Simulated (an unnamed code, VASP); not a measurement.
# Two plane-wave programs on MoS2

The input INCAR:

```
SYSTEM = MoS2
  PREC = Accurate
  ENCUT = 520
  EDIFF = 1E-6
  ISMEAR = 0
  SIGMA = 0.02
  LREAL = .FALSE.
  LASPH = .TRUE.
  NELM = 80
  ALGO = Normal
  ISIF = 2
  LWAVE = .FALSE.
  LCHARG = .FALSE.
  GGA = PE
  IBRION = 2
  NSW = 60
  EDIFFG = -0.008
  KPAR = 2
```

KPOINTS

```
Automatic mesh
0
G
  12 12 2
  0 0 0
```

POSCAR

```
MoS2
1.0
    3.1850687626      0.0000000000      0.0000000000
   -1.5925343813      2.7583504612      0.0000000000
    0.0000000000      0.0000000000     15.6964733306
Mo S
2 4
Direct
    0.6666666667      0.3333333333      0.2500000000
    0.3333333333      0.6666666667      0.7500000000
    0.6666666667      0.3333333333      0.6485382736
    0.3333333333      0.6666666667      0.3514617264
    0.6666666667      0.3333333333      0.8514617264
    0.3333333333      0.6666666667      0.1485382736
```

Input for the unnamed code:

```yaml
crystal:
  lattice:
    - [3.1850687626, 0.0, 0.0]
    - [-1.5925343813, 2.7583504612, 0.0]
    - [0.0, 0.0, 15.6964733306]
  atoms:
    - { symbol: Mo, position: [0.6666666667, 0.3333333333, 0.25] }
    - { symbol: Mo, position: [0.3333333333, 0.6666666667, 0.75] }
    - { symbol: S, position: [0.6666666667, 0.3333333333, 0.6485382736] }
    - { symbol: S, position: [0.3333333333, 0.6666666667, 0.3514617264] }
    - { symbol: S, position: [0.6666666667, 0.3333333333, 0.8514617264] }
    - { symbol: S, position: [0.3333333333, 0.6666666667, 0.1485382736] }
basis:
  ecutwfc: 420
kpoints:
  mp_grid: { grid: [12, 12, 2] }
hamiltonian:
  xc: pbe
scf:
  occupations: { method: gaussian, width: 0.02 }
output:
  forces: true
  stress: true
  eigenvalues: true
  write_density: true
  write_potential: true
  elf: true
  volumetric_format: npy
relax:
  adjacent_minimum: "off"
  f_tol: 0.008
  max_steps: 40
```

Change from the starting cell: strain along c alone, the other axes held, atoms relaxed: +6.0 %.

Alike in both runs: task relaxation of the atoms; functional PBE; k mesh 12 × 12 × 2; occupations gaussian, width 0.02 eV; no spin polarisation.

|  | VASP | unnamed code |
| --- | --- | --- |
| version | VASP 6.6.1 | unnamed code |
| potentials or method | VASP PAW PBE potentials, release 64 (Mo_sv, S) | scalar-relativistic, plane waves, PAW |
| plane-wave cutoff (eV) | 520 | 420 |
| valence electrons in the cell | 52 | 52 |

```csv
,VASP,unnamed code,unnamed code less VASP
"gap on the k mesh at the Fermi level, each at its own relaxed structure (eV)",1.53,1.52,-0.010
```

The unnamed code's warnings: stress scf threshold loose.

How long it took:

- unnamed code: 32 s of wall time on 1 thread of an Arm Neoverse V2, started by `dft run input.yaml --threads 1 --pin off --max-ram 2560MiB --backend cpu --events-out ev --progress --plain --runs-dir out`.

Each time is that of a single run on a host shared with other jobs, which can slow it. The unnamed code's time covers its whole relaxation, of 4 steps. The unnamed code was a development build. These times show the scale of the cost.
